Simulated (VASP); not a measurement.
# NbSn in VASP: further runs

The runs below take NbSn through single point, with PBE.

Everything below comes from runs of VASP 6.6.1. Logs are shortened: lines on timing, memory, paths and dates and some standing lists are left out, and cuts for length are marked.

## Step 1: The cell of the first run

It takes space group P6_3/mmc (No. 194, hexagonal). Conventional cell: a = 4.027 Å, b = 4.027 Å, c = 5.525 Å, α = 90.00°, β = 90.00°, γ = 120.00°. Nb (site symmetry -3m) has 6 Sn at 2.70 Å and 2 Nb at 2.76 Å within 3.6 Å. Within 3.7 Å of Sn (site symmetry -6m2) lie 6 Nb at 2.70 Å and 6 Sn at 3.61 Å.

## Step 2: Single point, PBE (19.40 Å³/atom)

INCAR reads:

```
SYSTEM = NbSn
PREC = Accurate ; ENCUT = 590
EDIFF = 1E-6 ; ISMEAR = -1
SIGMA = 0.05 ; LREAL = .FALSE.
LASPH = .TRUE. ; NELM = 300
ALGO = All ; ISIF = 2
LWAVE = .FALSE. ; LCHARG = .TRUE.
GGA = PE ; LVHAR = .TRUE.
NBANDS = 35 ; GGA_COMPAT = .FALSE.
ISEARCH = 1 ; KPAR = 4
```

KPOINTS reads:

```
regular mesh
0
G
  8 8 5
  0 0 0
```

POSCAR reads:

```
NbSn
1.0
    4.0271474588      0.0000000000      0.0000000000
   -2.0135737294      3.4876120091      0.0000000000
    0.0000000000      0.0000000000      5.5249382934
Nb Sn
2 2
Direct
    0.0000000000      0.0000000000      0.0000000000
    0.0000000000      0.0000000000      0.5000000000
    0.3333333300      0.6666666700      0.2500000000
    0.6666666700      0.3333333300      0.7500000000
```

Potentials or basis: VASP PAW PBE potentials, release 64 (Nb_sv, Sn_d).

Launch:

```console
> cat potpaw_PBE.64/Nb_sv/POTCAR potpaw_PBE.64/Sn_d/POTCAR > POTCAR
> mpirun -np 4 vasp_std > vasp.out
```

OUTCAR:

```text
SYSTEM = NbSn
   PREC = Accurate
   ENCUT = 590
   EDIFF = 1E-6
   ISMEAR = -1
   LREAL = .FALSE.
   LASPH = .TRUE.
   NELM = 300
   ISIF = 2
   GGA = PE

 ion  position               nearest neighbor table
   1  0.000  0.000  0.000-   3 2.70   4 2.70   4 2.70   3 2.70   4 2.70   3 2.70   2 2.76   2 2.76

   2  0.000  0.000  0.500-   3 2.70   4 2.70   4 2.70   3 2.70   4 2.70   3 2.70   1 2.76   1 2.76

   3  0.333  0.667  0.250-   1 2.70   2 2.70   1 2.70   2 2.70   1 2.70   2 2.70   4 3.61   4 3.61
                             4 3.61   4 3.61   4 3.61   4 3.61
   4  0.667  0.333  0.750-   1 2.70   2 2.70   1 2.70   2 2.70   1 2.70   2 2.70   3 3.61   3 3.61
                             3 3.61   3 3.61   3 3.61   3 3.61

  LATTYP: Found a hexagonal cell.
 ALAT       =     4.0271474588
 C/A-ratio  =     1.3719235141

  Lattice vectors:

 A1 = (   4.0271474588,   0.0000000000,   0.0000000000)
 A2 = (  -2.0135737294,   3.4876120091,   0.0000000000)
 A3 = (   0.0000000000,   0.0000000000,   5.5249382934)

Analysis of symmetry for initial positions (statically):
=====================================================================
 Subroutine PRICEL returns:
 Original cell was already a primitive cell.

 Routine SETGRP: Setting up the symmetry group for a
 hexagonal supercell.

 Subroutine GETGRP returns: Found 24 space group operations
 (whereof 12 operations were pure point group operations)
 out of a pool of 24 trial point group operations.

The static configuration has the point symmetry D_3d.
 The point group associated with its full space group is D_6h.

Analysis of symmetry for dynamics (positions and initial velocities):
=====================================================================
 Subroutine PRICEL returns:
 Original cell was already a primitive cell.

 Routine SETGRP: Setting up the symmetry group for a
 hexagonal supercell.

 Subroutine GETGRP returns: Found 24 space group operations
 (whereof 12 operations were pure point group operations)
 out of a pool of 24 trial point group operations.

The dynamic configuration has the point symmetry D_3d.
 The point group associated with its full space group is D_6h.

 Subroutine INISYM returns: Found 24 space group operations
 (whereof 12 operations are pure point group operations),
 and found     1 'primitive' translations

----------------------------------------------------------------------------------------

                                     Primitive cell

  volume of cell :      77.5985

  direct lattice vectors                    reciprocal lattice vectors
     4.027147459  0.000000000  0.000000000     0.248314722  0.143364571  0.000000000
    -2.013573729  3.487612009  0.000000000     0.000000000  0.286729142  0.000000000
     0.000000000  0.000000000  5.524938293     0.000000000  0.000000000  0.180997497

  length of vectors
     4.027147459  4.027147463  5.524938293     0.286729143  0.286729142  0.180997497

  position of ions in fractional coordinates (direct lattice)
     0.000000000  0.000000000  0.000000000
     0.000000000  0.000000000  0.500000000
     0.333333330  0.666666670  0.250000000
     0.666666670  0.333333330  0.750000000

  ion indices of the primitive-cell ions
   primitive index   ion index
                 1           1
                 2           2
                 3           3
                 4           4

----------------------------------------------------------------------------------------

 KPOINTS: regular mesh

Automatic generation of k-mesh.
 Grid dimensions read from file:
 generate k-points for:    8    8    5

 Generating k-lattice:

  Cartesian coordinates                     Fractional coordinates (reciprocal lattice)
     0.031039340  0.017920571  0.000000000     0.125000000  0.000000000  0.000000000
     0.000000000  0.035841143  0.000000000     0.000000000  0.125000000  0.000000000
     0.000000000  0.000000000  0.036199499     0.000000000  0.000000000  0.200000000

  Length of vectors
     0.035841143  0.035841143  0.036199499

  Shift w.r.t. Gamma in fractional coordinates (k-lattice)
     0.000000000  0.000000000  0.000000000

 Subroutine IBZKPT returns following result:
 ===========================================

 Found     30 irreducible k-points:

 Following reciprocal coordinates:
            Coordinates               Weight
  0.000000  0.000000  0.000000      1.000000
  0.125000 -0.000000  0.000000      6.000000
  0.250000 -0.000000  0.000000      6.000000
  0.375000 -0.000000  0.000000      6.000000
  0.500000 -0.000000  0.000000      3.000000
  0.125000  0.125000  0.000000      6.000000
[... 16 lines left out ...]
  0.250000 -0.000000  0.400000     12.000000
  0.375000 -0.000000  0.400000     12.000000
 [... further k-points ...]
   k-points           NKPTS =     30   k-points in BZ     NKDIM =     30   number of bands    NBANDS=     35
   number of dos      NEDOS =    301   number of ions     NIONS =      4
   total plane-waves  NPLWV =  49152
   dimension x,y,z NGX =    32 NGY =   32 NGZ =   48
   dimension x,y,z NGXF=    64 NGYF=   64 NGZF=   96
   ions per type =               2   2
   NGX,Y,Z   is equivalent  to a cutoff of  13.21, 13.21, 14.44 a.u.
   NGXF,Y,Z  is equivalent  to a cutoff of  26.42, 26.42, 28.89 a.u.
 SYSTEM =  NbSn
   PREC   = accura    normal or accurate (medium, high low for compatibility)
   ISTART =      0    job   : 0-new  1-cont  2-samecut
   ICHARG =      2    charge: 1-file 2-atom 10-const
   ISPIN  =      1    spin polarized calculation?
   LNONCOLLINEAR =      F non collinear calculations
   LSORBIT =      F    spin-orbit coupling
   LASPH  =      T    aspherical Exc in radial PAW
   ENCUT  =  590.0 eV  43.36 Ry    6.59 a.u.   7.98  7.98 10.94*2*pi/ulx,y,z
   NELM   =    300;   NELMIN=  2; NELMDL= -5     # of ELM steps
   EDIFF  = 0.1E-05   stopping-criterion for ELM
   LREAL  =      F    real-space projection
   EDIFFG = 0.1E-04   stopping-criterion for IOM
   NSW    =      0    number of steps for IOM
   IBRION =     -1    ionic relax: 0-MD 1-quasi-New 2-CG
   NFREE  =      0    steps in history (QN), initial steepest desc. (CG)
   ISIF   =      2    stress and relaxation
   ISYM   =      2    0-nonsym 1-usesym 2-fastsym
   POTIM  = 0.5000    time-step for ionic-motion
   TEBEG  =    0.0;   TEEND  =   0.0 temperature during run
   PSTRESS=    0.0 pullay stress
   NELECT =      54.0000    total number of electrons
   NUPDOWN=      -1.0000    fix difference up-down
   EMIN   =  10.00;   EMAX   =-10.00  energy-range for DOS
   EFERMI =   0.00;   METHOD = LEGACY
   ISMEAR =    -1;   SIGMA  =   0.05  broadening in eV -4-tet -1-fermi 0-gaus
   EFERMI_NEDOS =   21; number of points for ismear=-14 and -15
   IALGO  =     58    algorithm
   IMIX   =      4    mixing-type and parameters
     AMIX     =   0.40;   BMIX     =  1.00
     AMIX_MAG =   1.60;   BMIX_MAG =  1.00
  volume/ion in A,a.u.               =      19.40       130.92
  Fermi-wavevector in a.u.,A,eV,Ry     =   1.450736  2.741493 28.635295  2.104635
  Thomas-Fermi vector in A             =   2.568314
   LORBIT       =      0    0 simple, 1 ext, 2 COOP (PROOUT), +10 PAW based schemes
   GGA     = PE    functional components
   LHFCALC =     F    Hartree Fock is set to
   AEXX    =    0.0000 exact exchange contribution
   IVDW    =     0    specifies the selected vdW correction
   LEPSILON=     F    determine dielectric tensor
   LRPA    =     F    only Hartree local field effects (RPA)
 non-spin polarized calculation
  energy-cutoff  :      590.00
  volume of cell :       77.60
 maximum number of plane-waves:      2539
 NGX is ok and might be reduce to    32
   NGX = 15   NGY = 15   NGZ = 21

 number of electron      53.9999997 magnetization

 Free energy of the ion-electron system (eV)
  ---------------------------------------------------
  ext. energy  EPLUGINS =         0.00000000
  ---------------------------------------------------
  free energy    TOTEN  =       -25.40569398 eV

  energy without entropy =      -25.39133301  energy(sigma->0) =      -25.39851350

 E-fermi :  11.0894     XC(G=0): -11.9278

 val. band max:       11.0287739367   @ k =   0.1250   0.1250   0.4000
 cond. band min:      11.1341255892   @ k =   0.3750   0.2500   0.2000
 fundamental gap:      0.1053516525
 Fermi energy:        11.0894412281

 k-point     1 :       0.0000    0.0000    0.0000
  band No.  band energies     occupation
      1     -43.6707      2.00000
      2     -43.5149      2.00000
      3     -20.2226      2.00000
      4     -19.9414      2.00000
      5     -19.9414      2.00000
      6     -19.7793      2.00000
[... 27 lines left out ...]
     34      15.9984      0.00000
     35      18.3818      0.00000

 k-point     2 :       0.1250   -0.0000    0.0000
  band No.  band energies     occupation
      1     -43.6702      2.00000
      2     -43.5147      2.00000
      3     -20.2207      2.00000
      4     -19.9497      2.00000
      5     -19.9422      2.00000
      6     -19.7851      2.00000
[... 27 lines left out ...]
     34      16.6500      0.00000
     35      17.6227      0.00000

 k-point     3 :       0.2500   -0.0000    0.0000
  band No.  band energies     occupation
      1     -43.6690      2.00000
      2     -43.5140      2.00000
      3     -20.2161      2.00000
      4     -19.9697      2.00000
      5     -19.9442      2.00000
      6     -19.7990      2.00000
[... 27 lines left out ...]
     34      16.2752      0.00000
     35      17.9892      0.00000

 k-point     4 :       0.3750   -0.0000    0.0000
  band No.  band energies     occupation
      1     -43.6678      2.00000
      2     -43.5133      2.00000
      3     -20.2116      2.00000
      4     -19.9894      2.00000
      5     -19.9462      2.00000
      6     -19.8129      2.00000
[... 27 lines left out ...]
     34      16.0739      0.00000
     35      18.7766      0.00000

 k-point     5 :       0.5000   -0.0000    0.0000
  band No.  band energies     occupation
      1     -43.6673      2.00000
      2     -43.5130      2.00000
      3     -20.2097      2.00000
      4     -19.9975      2.00000
      5     -19.9470      2.00000
      6     -19.8187      2.00000
[... 638 lines left out ...]
 k-point    22 :       0.1250   -0.0000    0.4000
  band No.  band energies     occupation
      1     -43.6172      2.00000
      2     -43.5691      2.00000
      3     -19.8936      2.00000
      4     -19.8876      2.00000
      5     -19.8429      2.00000
      6     -19.8381      2.00000
[... 27 lines left out ...]
     34      17.1760      0.00000
     35      17.4316      0.00000

 k-point    23 :       0.2500   -0.0000    0.4000
  band No.  band energies     occupation
      1     -43.6161      2.00000
      2     -43.5682      2.00000
      3     -19.9115      2.00000
      4     -19.8912      2.00000
      5     -19.8590      2.00000
      6     -19.8433      2.00000
[... 27 lines left out ...]
     34      16.3775      0.00000
     35      17.0583      0.00000

 k-point    24 :       0.3750   -0.0000    0.4000
  band No.  band energies     occupation
      1     -43.6151      2.00000
      2     -43.5674      2.00000
      3     -19.9293      2.00000
      4     -19.8948      2.00000
      5     -19.8748      2.00000
      6     -19.8484      2.00000
[... 27 lines left out ...]
     34      16.5644      0.00000
     35      17.3704      0.00000

 [... further k-points ...]

------------------------ aborting loop because EDIFF is reached ----------------------------------------

  FORCE on cell =-STRESS in cart. coord.  units (eV):
  Direction    XX          YY          ZZ          XY          YZ          ZX
  --------------------------------------------------------------------------------------
  -------------------------------------------------------------------------------------
  Total       12.9963850     12.9963850     19.7135978     -0.0000000      0.0000000      0.0000000
  in kB      268.3366675    268.3366683    407.0271199     -0.0000000      0.0000000      0.0000000
  external PRESSURE =     314.5668186 kB  Pullay stress =       0.0000000 kB

 VOLUME and BASIS-vectors are now :
 -----------------------------------------------------------------------------
  energy-cutoff  :      590.00
  volume of cell :       77.60
      direct lattice vectors                 reciprocal lattice vectors
     4.027147459  0.000000000  0.000000000     0.248314722  0.143364571  0.000000000
    -2.013573729  3.487612009  0.000000000     0.000000000  0.286729142  0.000000000
     0.000000000  0.000000000  5.524938293     0.000000000  0.000000000  0.180997497

 POSITION                                       TOTAL-FORCE (eV/Angst)
 -----------------------------------------------------------------------------------
      0.00000      0.00000      0.00000        -0.000000      0.000000     -0.000000
      0.00000      0.00000      2.76247        -0.000000      0.000000     -0.000000
     -0.00000      2.32507      1.38123        -0.000000      0.000000      0.000000
      2.01357      1.16254      4.14370         0.000000      0.000000      0.000000
 -----------------------------------------------------------------------------------
    total drift:                                0.000000     -0.000000      0.000000

  FREE ENERGIE OF THE ION-ELECTRON SYSTEM (eV)
  ---------------------------------------------------
  free  energy   TOTEN  =       -25.4056939809 eV

  energy  without entropy=      -25.3913327370  energy(sigma->0) =      -25.39851336
```

Run time: 37 s. Hardware: 4 MPI ranks of AMD EPYC 7R13 (Zen 3), shared host; peak memory 0.31 GiB.

Results:

```yaml
Free_energy: -25.4057 eV
Pressure: 31.5 GPa
Band_gap_on_the_k_mesh: zero (bands 27 and 28 overlap by 0.95 eV)
```

Caveat: the stress differs along the axes, from 27 to 41 GPa; spin-orbit coupling is left out, which moves the levels of the heavy elements.

## Step 3: Single point, PBE (18.61 Å³/atom)

This run uses another cell than the first one, of 18.61 Å³/atom.

INCAR reads:

```
SYSTEM = NbSn
PREC = Accurate ; ENCUT = 590
EDIFF = 1E-6 ; ISMEAR = -1
SIGMA = 0.05 ; LREAL = .False.
LASPH = .True. ; NELM = 300
ALGO = All ; ISIF = 2
LWAVE = .False. ; LCHARG = .True.
GGA = PE ; LVHAR = .True.
NBANDS = 35 ; GGA_COMPAT = .False.
ISEARCH = 1 ; KPAR = 4
```

KPOINTS reads:

```
regular mesh
0
Gamma
  8 8 5
  0 0 0
```

POSCAR reads:

```
NbSn
1.0
    3.9715935015      0.0000000000      0.0000000000
   -1.9857967507      3.4395008708      0.0000000000
    0.0000000000      0.0000000000      5.4487225131
Nb Sn
2 2
Direct
    0.0000000000      0.0000000000      0.0000000000
    0.0000000000      0.0000000000      0.5000000000
    0.3333333300      0.6666666700      0.2500000000
    0.6666666700      0.3333333300      0.7500000000
```

Potentials or basis: VASP PAW PBE potentials, release 64 (Nb_sv, Sn_d).

Launch:

```console
> cat potpaw_PBE.64/Nb_sv/POTCAR potpaw_PBE.64/Sn_d/POTCAR > POTCAR
> mpirun -np 4 vasp_std > vasp.out
```

It took 48 s on 4 MPI ranks of AMD EPYC 7R13 (Zen 3), shared host; peak memory 0.31 GiB.

It converged, with:

* Free energy: -24.6869 eV
* Pressure: 41.5 GPa
* Band gap on the k mesh: zero (bands 27 and 28 overlap by 1.04 eV)

Stress tensor (GPa, compression positive):
```
36.24  0.00  0.00
 0.00 36.24  0.00
 0.00  0.00 51.95
```

Levels at points of the mesh, in eV from the Fermi level:
| k point | band 23 | band 24 | band 25 | band 26 | band 27 | band 28 | band 29 | band 30 | band 31 | band 32 |
| --- | --- | --- | --- | --- | --- | --- | --- | --- | --- | --- |
| (0.00, 0.00, 0.00) | -3.46 | -2.49 | -1.24 | -1.24 | 0.14 | 0.14 | 2.97 | 2.97 | 3.38 | 3.38 |
| (0.50, 0.00, 0.00) | -2.74 | -2.51 | -1.11 | -0.76 | -0.13 | 0.38 | 0.57 | 1.34 | 2.33 | 2.41 |

Caveat: the stress differs along the axes, from 36 to 52 GPa; spin-orbit coupling is left out, which moves the levels of the heavy elements.

## Step 4: Single point, PBE (atoms moved at random)

INCAR reads:

```
PREC = Accurate
ENCUT = 590
EDIFF = 1E-6
ISMEAR = -1
SIGMA = 0.05
LREAL = F
LASPH = T
NELM = 300
ALGO = All
ISIF = 2
LWAVE = F
LCHARG = F
GGA = PE
NBANDS = 35
GGA_COMPAT = F
ISEARCH = 1
KPAR = 4
```

KPOINTS reads:

```
regular mesh
0
Gamma
  8 8 5
```

POSCAR reads:

```
NbSn
1.0
    4.0543587400      0.0000000000      0.0000000000
   -2.0271793700      3.5111776700      0.0000000000
    0.0000000000      0.0000000000      5.5622700900
Nb Sn
2 2
Direct
   -0.0038330000     -0.0056160000      0.0104910000
   -0.0062790000     -0.0120750000      0.5055570000
    0.3351130000      0.6635880000      0.2487610000
    0.6578990000      0.3247950000      0.7531960000
```

Launch:

```console
> cat potpaw_PBE.64/Nb_sv/POTCAR potpaw_PBE.64/Sn_d/POTCAR > POTCAR
> mpirun -np 4 vasp_std > vasp.out
```

Wall time 3.1 min (4 MPI ranks of Intel Xeon Platinum 8488C (Sapphire Rapids), shared host); peak memory 0.99 GiB.

The run converged. Its results:

- Free energy: -25.6667 eV
- Pressure: 27.3 GPa
- Largest force: 0.676 eV/Å
- Band gap on the k mesh: zero (bands 27 and 28 overlap by 0.94 eV)

Forces on the atoms (eV/Å):
```
Nb   0.051 -0.012 -0.590
Nb  -0.021  0.288 -0.181
Sn  -0.268 -0.278  0.555
Sn   0.238  0.002  0.216
```

Stress tensor (GPa, compression positive):
```
23.59  1.16 -0.03
 1.16 22.32 -0.06
-0.03 -0.06 35.85
```

Levels at points of the mesh, in eV from the Fermi level:
```csv
k point,band 23,band 24,band 25,band 26,band 27,band 28,band 29,band 30,band 31,band 32
"(0.00, 0.00, 0.00)",-3.18,-2.28,-1.07,-1.07,0.16,0.17,2.78,2.81,3.14,3.22
"(0.50, 0.00, 0.00)",-2.47,-2.29,-1.09,-0.73,-0.16,0.42,0.52,1.28,2.16,2.28
"(0.00, 0.50, 0.00)",-2.54,-2.30,-1.02,-0.78,-0.14,0.41,0.57,1.29,2.19,2.29
"(0.50, 0.50, 0.00)",-2.54,-2.30,-1.02,-0.78,-0.14,0.41,0.57,1.29,2.19,2.29
```

Caveat: the cell differs from its parent crystal (atoms moved at random); the stress differs along the axes, from 22 to 36 GPa; spin-orbit coupling is left out, which moves the levels of the heavy elements.

## Step 5: The runs side by side

```tsv
cell	gap on the mesh (eV)	pressure (GPa)
a = 4.027, b = 4.027, c = 5.525 Å, angles 90.0, 90.0, 120.0°, 4 atoms, atomic positions A	none	31.5
a = 3.972, b = 3.972, c = 5.449 Å, angles 90.0, 90.0, 120.0°, 4 atoms, atomic positions A	none	41.5
a = 4.054, b = 4.054, c = 5.562 Å, angles 90.0, 90.0, 120.0°, 4 atoms, atomic positions B	none	27.3
```

Alike in all rows: task single point; level PBE; potentials or basis VASP PAW PBE potentials, release 64 (Nb_sv, Sn_d); no spin polarisation; k mesh 8 × 8 × 5; cutoff (eV) 590; smearing fermi-dirac 0.05 eV.

Caveats: spin-orbit coupling is left out, which moves the levels of the heavy elements; the stress differs along the axes, from 27 to 41 GPa (at least some runs); the stress differs along the axes, from 36 to 52 GPa (at least some runs); the stress differs along the axes, from 22 to 36 GPa (at least some runs).

Total energies depend on the potentials used, so only differences within one code and one set of settings carry meaning.

The gap in the log of VASP goes by the Fermi energy; the results here count the filled bands.